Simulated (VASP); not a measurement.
The system is Yb.

```
Yb
1.0
    -2.17720    2.17720    2.17720
     2.17720   -2.17720    2.17720
     2.17720    2.17720   -2.17720
Yb
1
Cartesian
  0.0000 0.0000 0.0000
```

This isn't the form of Yb at room conditions, which is fcc.

```yaml
Program: VASP 6.6.1
Task: relaxation of cell and atoms
Functional: r2SCAN
Potentials_or_basis: VASP PAW PBE potentials, release 64 (Yb)
Cutoff: 600 eV
k_mesh: 10 × 10 × 10
Occupations: fermi-dirac, width 0.1 eV
Spin: no spin polarisation
```

At the start: pressure -2.9 GPa; volume 41.28 Å³/atom.

Problem. How do energy, volume and symmetry change on relaxing?

Solution. Over 8 steps the energy falls by 88.4 meV/atom and the volume is 33.51 Å³/atom (-18.8 %); space group Im-3m (No. 229, to 0.1 Å) before and after.

The path:
| step | energy change (eV) | largest force (eV/Å) | pressure (GPa) | volume (Å³) |
| --- | --- | --- | --- | --- |
| 1 | 0.0000 | 0.0000 | -2.91 | 41.28 |
| 2 | -0.0675 | 0.0000 | -1.90 | 36.97 |
| 3 | -0.0878 | 0.0000 | -0.30 | 34.06 |
| 4 | -0.0884 | 0.0000 | -1.49 | 33.58 |
| 5 | -0.0866 | 0.0000 | 0.71 | 32.62 |
| 6 | -0.0876 | 0.0000 | 0.44 | 32.93 |
| 7 | -0.0883 | 0.0000 | 0.18 | 33.30 |
| 8 | -0.0884 | 0.0000 | 0.02 | 33.51 |

Final structure:
```
Yb
1.0
    -2.03106    2.03106    2.03106
     2.03106   -2.03106    2.03106
     2.03106    2.03106   -2.03106
Yb
1
Cartesian
  0.0000 4.0621 0.0000
```

Caveat: the volume moved by over 15 % at a fixed basis, so the end points are rough; the PAW data sets were made with another functional, which shifts forces and pressure a little.

Run time: the r2SCAN cell relaxation behind this needed 20 min on one MPI rank of Intel Xeon 6975P-C (Granite Rapids). Launch command: `mpirun -np 1 vasp_std > vasp.out`. The host was shared with other jobs, which can slow a run.
